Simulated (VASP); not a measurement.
# FeNi (P4/mmm) in VASP: further runs, part 2 of 2

VASP 6.6.1.

## (3) Single point, PBEsol, collinear spin, ferromagnetic start (uniaxial strain along c: -1.0 %, then relaxed in part)

Input file INCAR:

```
PREC     = Accurate       # precision mode
ENCUT    = 520            # plane-wave cutoff, eV
EDIFF    = 1E-6           # SCF threshold, eV
ISMEAR   = 0              # smearing method
SIGMA    = 0.1            # smearing width, eV
LREAL    = F              # projectors in reciprocal space
LASPH    = T              # aspherical terms in the spheres
NELM     = 150            # most SCF steps
ALGO     = Normal         # electronic algorithm
ISIF     = 2              # what is computed and relaxed
LWAVE    = F              # write WAVECAR
LCHARG   = F              # write CHGCAR
ISPIN    = 2              # spin polarisation
MAGMOM   = 2.79 0.75      # initial moments
LORBIT   = 11             # projections on sites
LMAXMIX  = 4              # l up to which the mixer works
GGA      = PS             # functional
NBANDS   = 20             # bands
```

Input file KPOINTS:

```
Automatic mesh
0
Gamma
  16 16 12
```

Input file POSCAR:

```
FeNi
1.0
    2.4776903742      0.0000000000      0.0000000000
    0.0000000000      2.4776903742      0.0000000000
    0.0000000000      0.0000000000      3.4976050090
Fe Ni
1 1
Direct
    0.0000000000      0.0000000000      0.0000000000
    0.5000000000      0.5000000000      0.5000000000
```

Potentials or basis: VASP PAW PBE potentials, release 64 (Fe, Ni).

On the command line:

```bash
> cat potpaw_PBE.64/Fe/POTCAR potpaw_PBE.64/Ni/POTCAR > POTCAR
> mpirun -np 1 vasp_std > vasp.out
```

OUTCAR:

```text
PREC = Accurate
   ENCUT = 520
   EDIFF = 1E-6
   ISMEAR = 0
   LREAL = F
   LASPH = T
   NELM = 150
   ISIF = 2
   ISPIN = 2
   LORBIT = 11
   GGA = PS

 ion  position               nearest neighbor table
   1  0.000  0.000  0.000-   2 2.48   2 2.48   2 2.48   2 2.48   2 2.48   2 2.48   2 2.48   2 2.48

   2  0.500  0.500  0.500-   1 2.48   1 2.48   1 2.48   1 2.48   1 2.48   1 2.48   1 2.48   1 2.48

  LATTYP: Found a simple tetragonal cell.
 ALAT       =     2.4776903742
 C/A-ratio  =     1.4116392611

  Lattice vectors:

 A1 = (   2.4776903742,   0.0000000000,   0.0000000000)
 A2 = (   0.0000000000,   2.4776903742,   0.0000000000)
 A3 = (   0.0000000000,   0.0000000000,   3.4976050090)

Analysis of symmetry for initial positions (statically):
=====================================================================
 Subroutine PRICEL returns:
 Original cell was already a primitive cell.

 Routine SETGRP: Setting up the symmetry group for a
 simple tetragonal supercell.

 Subroutine GETGRP returns: Found 16 space group operations
[... 743 lines left out ...]

 k-point     1 :       0.0000    0.0000    0.0000
  band No.  band energies     occupation
      1      -1.0542      1.00000
      2       3.7212      1.00000
      3       4.4400      1.00000
      4       6.5094      1.00000
      5       6.5094      1.00000
      6       6.9691      1.00000
[... 541 lines left out ...]
     19      36.0074      0.00000
     20      36.0359      0.00000

 [... further k-points ...]
[... 5 lines left out ...]
  --------------------------------------------------------------------------------------
  -------------------------------------------------------------------------------------
  Total        0.0186370      0.0186370      0.3113857      0.0000000      0.0000000      0.0000000
  in kB        1.3906660      1.3906660     23.2350900      0.0000000      0.0000000      0.0000000
  external PRESSURE =       8.6721406 kB  Pullay stress =       0.0000000 kB

 VOLUME and BASIS-vectors are now :
 -----------------------------------------------------------------------------
  energy-cutoff  :      520.00
  volume of cell :       21.47
      direct lattice vectors                 reciprocal lattice vectors
     2.477690374  0.000000000  0.000000000     0.403601681  0.000000000  0.000000000
     0.000000000  2.477690374  0.000000000     0.000000000  0.403601681  0.000000000
     0.000000000  0.000000000  3.497605009     0.000000000  0.000000000  0.285909929

 POSITION                                       TOTAL-FORCE (eV/Angst)
 -----------------------------------------------------------------------------------
      0.00000      0.00000      0.00000         0.000000      0.000000      0.000000
      1.23885      1.23885      1.74880         0.000000      0.000000      0.000000
 -----------------------------------------------------------------------------------
    total drift:                                0.000000     -0.000000     -0.000000

  FREE ENERGIE OF THE ION-ELECTRON SYSTEM (eV)
  ---------------------------------------------------
  free  energy   TOTEN  =       -15.1627573075 eV

  energy  without entropy=      -15.1557136062  energy(sigma->0) =      -15.15923546

 total charge

# of ion       s       p       d       tot
------------------------------------------
    1        0.496   0.547   6.230   7.273
    2        0.539   0.581   8.331   9.452
--------------------------------------------------
tot          1.035   1.128  14.562  16.725

 magnetization (x)

# of ion       s       p       d       tot
------------------------------------------
    1       -0.001  -0.020   2.563   2.542
    2       -0.027  -0.061   0.707   0.618
--------------------------------------------------
tot         -0.028  -0.081   3.270   3.161
```

OSZICAR:

```text
N       E                     dE             d eps       ncg     rms          rms(c)
DAV:   1     0.825404684163E+02    0.82540E+02   -0.81744E+03 27908   0.122E+03
DAV:   2    -0.130617865240E+02   -0.95602E+02   -0.85938E+02 25472   0.218E+02
DAV:   3    -0.175553532904E+02   -0.44936E+01   -0.42901E+01 28324   0.569E+01
DAV:   4    -0.176023945719E+02   -0.47041E-01   -0.47010E-01 28544   0.538E+00
DAV:   5    -0.176034895755E+02   -0.10950E-02   -0.10950E-02 28116   0.816E-01    0.166E+01
DAV:   6    -0.156968061807E+02    0.19067E+01   -0.87138E+00 27944   0.622E+01    0.101E+01
DAV:   7    -0.165638450763E+02   -0.86704E+00   -0.51333E+00 32348   0.579E+01    0.193E+01
DAV:   8    -0.151820233236E+02    0.13818E+01   -0.27526E+00 32772   0.413E+01    0.394E+00
DAV:   9    -0.151748701973E+02    0.71531E-02   -0.81559E-02 33668   0.399E+00    0.190E+00
DAV:  10    -0.151640481556E+02    0.10822E-01   -0.81086E-03 40272   0.176E+00    0.696E-01
DAV:  11    -0.151626749500E+02    0.13732E-02   -0.11044E-03 37952   0.587E-01    0.232E-01
DAV:  12    -0.151627493475E+02   -0.74398E-04   -0.30820E-04 35852   0.262E-01    0.846E-02
DAV:  13    -0.151627551344E+02   -0.57868E-05   -0.26031E-05 32368   0.100E-01    0.332E-02
DAV:  14    -0.151627578745E+02   -0.27402E-05   -0.27175E-06 25352   0.287E-02    0.154E-02
DAV:  15    -0.151627573075E+02    0.56700E-06   -0.55561E-07 13700   0.123E-02
   1 F= -.15162757E+02 E0= -.15159235E+02  d E =-.704370E-02  mag=     3.1748
```

stdout:

```text
POSCAR found type information on POSCAR FeNi
 POSCAR found :  2 types and       2 ions
 scaLAPACK will be used
 -----------------------------------------------------------------------------
|                                                                             |
|                                                                             |
|     You enforced a specific xc type in the INCAR file but a different       |
|     I HOPE YOU KNOW WHAT YOU ARE DOING!                                     |
|                                                                             |
 -----------------------------------------------------------------------------

 LDA part: xc-table for (Slater+PW92), standard interpolation
 POSCAR, INCAR and KPOINTS ok, starting setup
 FFT: planning ... GRIDC
 FFT: planning ... GRID_SOFT
 FFT: planning ... GRID
 WAVECAR not read
 entering main loop
```

Wall time 2.7 min (1 thread of Intel Xeon Platinum 8488C (Sapphire Rapids), shared host); peak memory 0.31 GiB.

What came out:

```yaml
Free_energy: -15.1628 eV
Pressure: 0.9 GPa
Net_moment: 3.17 μB per cell
Site_moments: Fe +2.54; Ni +0.62 μB
Valence_electrons_inside_the_program's_atomic_spheres: Fe 7.27; Ni 9.45
```

Stress tensor (GPa, compression positive):
```
0.14 0.00 0.00
0.00 0.14 0.00
0.00 0.00 2.32
```

Caveat: the cell differs from its parent crystal (uniaxial strain along c: -1.0 %, then relaxed in part); the PAW data sets were made with another functional, which shifts forces and pressure a little.
